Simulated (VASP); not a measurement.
# InP (F-43m) in VASP: a series of runs, part 2 of 2

VASP 6.6.1. Earlier steps stand in the parts before.

### Step 3. Single point, PBE

File INCAR:

```
ALGO = Normal ; EDIFF = 1E-6
ENCUT = 500 ; GGA = PE
GGA_COMPAT = False ; ISIF = 2
ISMEAR = 0 ; LASPH = True
LCHARG = False ; LREAL = False
LWAVE = False ; NBANDS = 16
NELM = 120 ; PREC = Accurate
SIGMA = 0.01
```

File KPOINTS:

```
k-points
0
Gamma
  10 10 10
```

File POSCAR:

```
InP
1.0
    0.0000000000      2.9537876348      2.9537876348
    2.9537876348      0.0000000000      2.9537876348
    2.9537876348      2.9537876348      0.0000000000
In P
1 1
Direct
    0.0000000000      0.0000000000      0.0000000000
    0.2500000000      0.2500000000      0.2500000000
```

Potentials or basis: VASP PAW PBE potentials, release 64 (In_d, P).

Run with:

```bash
> cat potpaw_PBE.64/In_d/POTCAR potpaw_PBE.64/P/POTCAR > POTCAR
> mpirun -np 1 vasp_std > vasp.out
```

OUTCAR:

```text
EDIFF = 1E-6
   ENCUT = 500
   GGA = PE
   ISIF = 2
   ISMEAR = 0
   LASPH = True
   LREAL = False
   NELM = 120
   PREC = Accurate

 ion  position               nearest neighbor table
   1  0.000  0.000  0.000-   2 2.56   2 2.56   2 2.56   2 2.56
   2  0.250  0.250  0.250-   1 2.56   1 2.56   1 2.56   1 2.56

  LATTYP: Found a face centered cubic cell.
 ALAT       =     5.9075752696

  Lattice vectors:

 A1 = (   0.0000000000,   2.9537876348,   2.9537876348)
 A2 = (   2.9537876348,   0.0000000000,   2.9537876348)
 A3 = (   2.9537876348,   2.9537876348,   0.0000000000)

Analysis of symmetry for initial positions (statically):
=====================================================================
 Subroutine PRICEL returns:
 Original cell was already a primitive cell.

 Routine SETGRP: Setting up the symmetry group for a
 face centered cubic supercell.

 Subroutine GETGRP returns: Found 24 space group operations
 (whereof 24 operations were pure point group operations)
 out of a pool of 48 trial point group operations.

The static configuration has the point symmetry T_d .

Analysis of symmetry for dynamics (positions and initial velocities):
=====================================================================
 Subroutine PRICEL returns:
 Original cell was already a primitive cell.

 Routine SETGRP: Setting up the symmetry group for a
 face centered cubic supercell.

 Subroutine GETGRP returns: Found 24 space group operations
 (whereof 24 operations were pure point group operations)
 out of a pool of 48 trial point group operations.

The dynamic configuration has the point symmetry T_d .

 Subroutine INISYM returns: Found 24 space group operations
 (whereof 24 operations are pure point group operations),
 and found     1 'primitive' translations

----------------------------------------------------------------------------------------

[... 110 lines left out ...]
   IMIX   =      4    mixing-type and parameters
     AMIX     =   0.40;   BMIX     =  1.00
     AMIX_MAG =   1.60;   BMIX_MAG =  1.00
  volume/ion in A,a.u.               =      25.77       173.91
  Fermi-wavevector in a.u.,A,eV,Ry     =   1.152860  2.178589 18.083301  1.329085
  Thomas-Fermi vector in A             =   2.289508
   LORBIT       =      0    0 simple, 1 ext, 2 COOP (PROOUT), +10 PAW based schemes
   GGA     = PE    functional components
   LHFCALC =     F    Hartree Fock is set to
   AEXX    =    0.0000 exact exchange contribution
   IVDW    =     0    specifies the selected vdW correction
   LEPSILON=     F    determine dielectric tensor
   LRPA    =     F    only Hartree local field effects (RPA)
 non-spin polarized calculation
 Gauss-broadening in eV      SIGMA  =   0.01
  energy-cutoff  :      500.00
  volume of cell :       51.54
 maximum number of plane-waves:      1363
   NGX = 15   NGY = 15   NGZ = 15

 number of electron      17.9999996 magnetization

 Free energy of the ion-electron system (eV)
  ---------------------------------------------------
  ext. energy  EPLUGINS =         0.00000000
  ---------------------------------------------------
  free energy    TOTEN  =        -8.40116951 eV

  energy without entropy =       -8.40116951  energy(sigma->0) =       -8.40116951

 E-fermi :   5.0299     XC(G=0):  -9.1787

 val. band max:        4.9311059184   @ k =   0.0000   0.0000   0.0000
 cond. band min:       5.5139232649   @ k =   0.0000   0.0000   0.0000
 fundamental gap:      0.5828173464
 Fermi energy:         5.0299101463

 k-point     1 :       0.0000    0.0000    0.0000
  band No.  band energies     occupation
      1      -9.2080      2.00000
      2      -9.2080      2.00000
      3      -9.2080      2.00000
      4      -9.0674      2.00000
      5      -9.0674      2.00000
      6      -6.4259      2.00000
[... 433 lines left out ...]
      3      -9.1344      2.00000
      4      -9.0991      2.00000
      5      -9.0429      2.00000
      6      -4.8214      2.00000
[... 8 lines left out ...]
     15      15.5038      0.00000
     16      17.5385      0.00000

 [... further k-points ...]

------------------------ aborting loop because EDIFF is reached ----------------------------------------

  FORCE on cell =-STRESS in cart. coord.  units (eV):
  Direction    XX          YY          ZZ          XY          YZ          ZX
  --------------------------------------------------------------------------------------
  -------------------------------------------------------------------------------------
  Total        0.5164558      0.5164558      0.5164558      0.0000000      0.0000000      0.0000000
  in kB       16.0537288     16.0537288     16.0537288      0.0000000      0.0000000      0.0000000
  external PRESSURE =      16.0537288 kB  Pullay stress =       0.0000000 kB

 VOLUME and BASIS-vectors are now :
 -----------------------------------------------------------------------------
  energy-cutoff  :      500.00
  volume of cell :       51.54
      direct lattice vectors                 reciprocal lattice vectors
     0.000000000  2.953787635  2.953787635    -0.169274187  0.169274187  0.169274187
     2.953787635  0.000000000  2.953787635     0.169274187 -0.169274187  0.169274187
     2.953787635  2.953787635  0.000000000     0.169274187  0.169274187 -0.169274187

 POSITION                                       TOTAL-FORCE (eV/Angst)
 -----------------------------------------------------------------------------------
      0.00000      0.00000      0.00000        -0.000000     -0.000000     -0.000000
      1.47689      1.47689      1.47689         0.000000      0.000000      0.000000
 -----------------------------------------------------------------------------------
    total drift:                                0.000000      0.000000     -0.000000

  FREE ENERGIE OF THE ION-ELECTRON SYSTEM (eV)
  ---------------------------------------------------
  free  energy   TOTEN  =        -8.4011695131 eV

  energy  without entropy=       -8.4011695131  energy(sigma->0) =       -8.40116951
```

OSZICAR:

```text
N       E                     dE             d eps       ncg     rms          rms(c)
DAV:   1     0.111120880120E+03    0.11112E+03   -0.81817E+03  1520   0.121E+03
DAV:   2    -0.124984678228E+01   -0.11237E+03   -0.10722E+03  1648   0.287E+02
DAV:   3    -0.860299899322E+01   -0.73532E+01   -0.73164E+01  1960   0.743E+01
DAV:   4    -0.880112302035E+01   -0.19812E+00   -0.19806E+00  1912   0.133E+01
DAV:   5    -0.881233954580E+01   -0.11217E-01   -0.11216E-01  2256   0.267E+00    0.548E+00
DAV:   6    -0.842651444082E+01    0.38583E+00   -0.61994E-01  2408   0.125E+01    0.329E+00
DAV:   7    -0.839983925730E+01    0.26675E-01   -0.15476E-01  2208   0.304E+00    0.124E+00
DAV:   8    -0.840031902743E+01   -0.47977E-03   -0.14778E-02  1872   0.142E+00    0.299E-01
DAV:   9    -0.840094702314E+01   -0.62800E-03   -0.12978E-03  1920   0.394E-01    0.149E-01
DAV:  10    -0.840109312568E+01   -0.14610E-03   -0.23182E-04  2256   0.186E-01    0.985E-02
DAV:  11    -0.840116992031E+01   -0.76795E-04   -0.11276E-04  1808   0.887E-02    0.402E-02
DAV:  12    -0.840116951307E+01    0.40723E-06   -0.75506E-06  1808   0.284E-02
   1 F= -.84011695E+01 E0= -.84011695E+01  d E =-.678165E-47
```

Run time: 28 s. Hardware: 1 thread of Intel Xeon Platinum 8375C at 2.90GHz (Ice Lake), shared host; peak memory 0.19 GiB.

Results:

```yaml
Free_energy: -8.4012 eV
Pressure: 1.6 GPa
Band_gap_on_the_k_mesh: 0.58 eV, direct
```

Caveat: spin-orbit coupling is left out, which moves the levels of the heavy elements. Expect the measured gap to be larger: semilocal functionals such as PBE lack the derivative discontinuity.

### Step 4. Single point, PBE

File INCAR:

```
PREC = Accurate
ENCUT = 500
EDIFF = 1E-6
ISMEAR = 0
SIGMA = 0.01
LREAL = F
LASPH = T
NELM = 120
ALGO = Normal
ISIF = 2
LWAVE = F
LCHARG = F
GGA = PE
NBANDS = 16
GGA_COMPAT = F
```

File KPOINTS:

```
Automatic mesh
0
Gamma
  12 12 12
```

POSCAR is that of step 3.

Potentials or basis: VASP PAW PBE potentials, release 64 (In_d, P).

Run with:

```bash
> cat potpaw_PBE.64/In_d/POTCAR potpaw_PBE.64/P/POTCAR > POTCAR
> mpirun -np 1 vasp_std > vasp.out
```

OUTCAR:

```text
PREC = Accurate
   ENCUT = 500
   EDIFF = 1E-6
   ISMEAR = 0
   LREAL = F
   LASPH = T
   NELM = 120
   ISIF = 2
   GGA = PE

 ion  position               nearest neighbor table
   1  0.000  0.000  0.000-   2 2.56   2 2.56   2 2.56   2 2.56
   2  0.250  0.250  0.250-   1 2.56   1 2.56   1 2.56   1 2.56

  LATTYP: Found a face centered cubic cell.
 ALAT       =     5.9075752696

  Lattice vectors:

 A1 = (   0.0000000000,   2.9537876348,   2.9537876348)
 A2 = (   2.9537876348,   0.0000000000,   2.9537876348)
 A3 = (   2.9537876348,   2.9537876348,   0.0000000000)

Analysis of symmetry for initial positions (statically):
=====================================================================
 Subroutine PRICEL returns:
 Original cell was already a primitive cell.

 Routine SETGRP: Setting up the symmetry group for a
 face centered cubic supercell.

 Subroutine GETGRP returns: Found 24 space group operations
 (whereof 24 operations were pure point group operations)
 out of a pool of 48 trial point group operations.

The static configuration has the point symmetry T_d .

Analysis of symmetry for dynamics (positions and initial velocities):
=====================================================================
 Subroutine PRICEL returns:
 Original cell was already a primitive cell.

 Routine SETGRP: Setting up the symmetry group for a
 face centered cubic supercell.

 Subroutine GETGRP returns: Found 24 space group operations
 (whereof 24 operations were pure point group operations)
 out of a pool of 48 trial point group operations.

The dynamic configuration has the point symmetry T_d .

 Subroutine INISYM returns: Found 24 space group operations
 (whereof 24 operations are pure point group operations),
 and found     1 'primitive' translations

[... 104 lines left out ...]
   PSTRESS=    0.0 pullay stress
   NELECT =      18.0000    total number of electrons
   NUPDOWN=      -1.0000    fix difference up-down
   EMIN   =  10.00;   EMAX   =-10.00  energy-range for DOS
   EFERMI =   0.00;   METHOD = LEGACY
   ISMEAR =     0;   SIGMA  =   0.01  broadening in eV -4-tet -1-fermi 0-gaus
   EFERMI_NEDOS =   21; number of points for ismear=-14 and -15
   IALGO  =     38    algorithm
   IMIX   =      4    mixing-type and parameters
     AMIX     =   0.40;   BMIX     =  1.00
     AMIX_MAG =   1.60;   BMIX_MAG =  1.00
  volume/ion in A,a.u.               =      25.77       173.91
  Fermi-wavevector in a.u.,A,eV,Ry     =   1.152860  2.178589 18.083301  1.329085
  Thomas-Fermi vector in A             =   2.289508
   LORBIT       =      0    0 simple, 1 ext, 2 COOP (PROOUT), +10 PAW based schemes
   GGA     = PE    functional components
   LHFCALC =     F    Hartree Fock is set to
   AEXX    =    0.0000 exact exchange contribution
   IVDW    =     0    specifies the selected vdW correction
   LEPSILON=     F    determine dielectric tensor
   LRPA    =     F    only Hartree local field effects (RPA)
 non-spin polarized calculation
 Gauss-broadening in eV      SIGMA  =   0.01
  energy-cutoff  :      500.00
  volume of cell :       51.54
 maximum number of plane-waves:      1363
   NGX = 15   NGY = 15   NGZ = 15

 number of electron      17.9999996 magnetization

 Free energy of the ion-electron system (eV)
  ---------------------------------------------------
  ext. energy  EPLUGINS =         0.00000000
  ---------------------------------------------------
  free energy    TOTEN  =        -8.40154234 eV

  energy without entropy =       -8.40154234  energy(sigma->0) =       -8.40154234

 E-fermi :   4.9964     XC(G=0):  -9.1788

 val. band max:        4.9307723717   @ k =   0.0000   0.0000   0.0000
 cond. band min:       5.5137252159   @ k =   0.0000   0.0000   0.0000
 fundamental gap:      0.5829528443
 Fermi energy:         4.9964499020

 k-point     1 :       0.0000    0.0000    0.0000
  band No.  band energies     occupation
      1      -9.2078      2.00000
      2      -9.2078      2.00000
      3      -9.2078      2.00000
      4      -9.0673      2.00000
      5      -9.0673      2.00000
      6      -6.4262      2.00000
[... 433 lines left out ...]
      3      -9.1568      2.00000
      4      -9.0643      2.00000
      5      -9.0571      2.00000
      6      -4.6115      2.00000
[... 8 lines left out ...]
     15      14.5811      0.00000
     16      15.6249      0.00000

 [... further k-points ...]
[... 5 lines left out ...]
  --------------------------------------------------------------------------------------
  -------------------------------------------------------------------------------------
  Total        0.5173529      0.5173529      0.5173529      0.0000000      0.0000000     -0.0000000
  in kB       16.0816144     16.0816144     16.0816144      0.0000000      0.0000000     -0.0000000
  external PRESSURE =      16.0816144 kB  Pullay stress =       0.0000000 kB

 VOLUME and BASIS-vectors are now :
 -----------------------------------------------------------------------------
  energy-cutoff  :      500.00
  volume of cell :       51.54
      direct lattice vectors                 reciprocal lattice vectors
     0.000000000  2.953787635  2.953787635    -0.169274187  0.169274187  0.169274187
     2.953787635  0.000000000  2.953787635     0.169274187 -0.169274187  0.169274187
     2.953787635  2.953787635  0.000000000     0.169274187  0.169274187 -0.169274187

 POSITION                                       TOTAL-FORCE (eV/Angst)
 -----------------------------------------------------------------------------------
      0.00000      0.00000      0.00000         0.000000      0.000000      0.000000
      1.47689      1.47689      1.47689        -0.000000     -0.000000     -0.000000
 -----------------------------------------------------------------------------------
    total drift:                                0.000000      0.000000     -0.000000

  FREE ENERGIE OF THE ION-ELECTRON SYSTEM (eV)
  ---------------------------------------------------
  free  energy   TOTEN  =        -8.4015423361 eV

  energy  without entropy=       -8.4015423361  energy(sigma->0) =       -8.40154234
```

OSZICAR:

```text
N       E                     dE             d eps       ncg     rms          rms(c)
DAV:   1     0.110138506139E+03    0.11014E+03   -0.82162E+03  2328   0.122E+03
DAV:   2    -0.129013006174E+01   -0.11143E+03   -0.10565E+03  2568   0.295E+02
DAV:   3    -0.860852188453E+01   -0.73184E+01   -0.72849E+01  3016   0.740E+01
DAV:   4    -0.880362070056E+01   -0.19510E+00   -0.19503E+00  2984   0.131E+01
DAV:   5    -0.881258683746E+01   -0.89661E-02   -0.89659E-02  3472   0.239E+00    0.547E+00
DAV:   6    -0.842683493582E+01    0.38575E+00   -0.61888E-01  3664   0.126E+01    0.330E+00
DAV:   7    -0.840021119272E+01    0.26624E-01   -0.15479E-01  3296   0.304E+00    0.124E+00
DAV:   8    -0.840068810450E+01   -0.47691E-03   -0.14782E-02  2984   0.142E+00    0.303E-01
DAV:   9    -0.840132415780E+01   -0.63605E-03   -0.13141E-03  2864   0.395E-01    0.150E-01
DAV:  10    -0.840146705443E+01   -0.14290E-03   -0.22860E-04  3640   0.184E-01    0.996E-02
DAV:  11    -0.840154251992E+01   -0.75465E-04   -0.10709E-04  2704   0.864E-02    0.380E-02
DAV:  12    -0.840154233612E+01    0.18380E-06   -0.77120E-06  2968   0.304E-02
   1 F= -.84015423E+01 E0= -.84015423E+01  d E =-.180893E-23
```

stdout:

```text
POSCAR found type information on POSCAR InP
 POSCAR found :  2 types and       2 ions
 scaLAPACK will be used
 LDA part: xc-table for (Slater+PW92), standard interpolation
 POSCAR, INCAR and KPOINTS ok, starting setup
 FFT: planning ... GRIDC
 FFT: planning ... GRID_SOFT
 FFT: planning ... GRID
 WAVECAR not read
 entering main loop
```

Wall time 42 s (1 thread of Intel Xeon Platinum 8375C at 2.90GHz (Ice Lake), shared host); peak memory 0.2 GiB.

Results:

| Quantity | Value |
| --- | --- |
| Free energy | -8.4015 eV |
| Pressure | 1.6 GPa |
| Band gap on the k mesh | 0.58 eV, direct |

Levels at points of the mesh, in eV from the valence-band top:
| k point | band 7 | band 8 | band 9 | band 10 | band 11 | band 12 |
| --- | --- | --- | --- | --- | --- | --- |
| (0.00, 0.00, 0.00) | 0.00 | 0.00 | 0.00 | 0.58 | 4.09 | 4.09 |
| (0.50, 0.00, 0.00) | -5.60 | -0.94 | -0.94 | 1.44 | 4.81 | 4.81 |
| (0.50, 0.50, 0.00) | -5.65 | -2.24 | -2.24 | 1.80 | 2.27 | 9.07 |

Caveat: spin-orbit coupling is left out, which moves the levels of the heavy elements.

### Step 5. Summary

```tsv
level	k mesh	cutoff (eV)	gap on the mesh (eV)	pressure (GPa)
r2SCAN	6 × 6 × 6	550	1.03	-0.1
PBE	10 × 10 × 10	500	0.58	1.6
PBE	12 × 12 × 12	500	0.58	1.6
```

Alike in all rows: task single point; potentials or basis VASP PAW PBE potentials, release 64 (In_d, P); no spin polarisation; cell as given; smearing gaussian 0.01 eV.

On the cell as given the gap runs from 0.58 eV (PBE) to 1.03 eV (r2SCAN); the meshes differ, which moves gaps too. The pressure there spans -0.1 GPa (r2SCAN) to 1.6 GPa (PBE); a positive pressure means that this level wants a larger cell, a negative one a smaller.

Caveats: spin-orbit coupling is left out, which moves the levels of the heavy elements; the PAW data sets were made with another functional, which shifts forces and pressure a little (some runs).

Absolute energies hang on the potentials; compare differences alone.
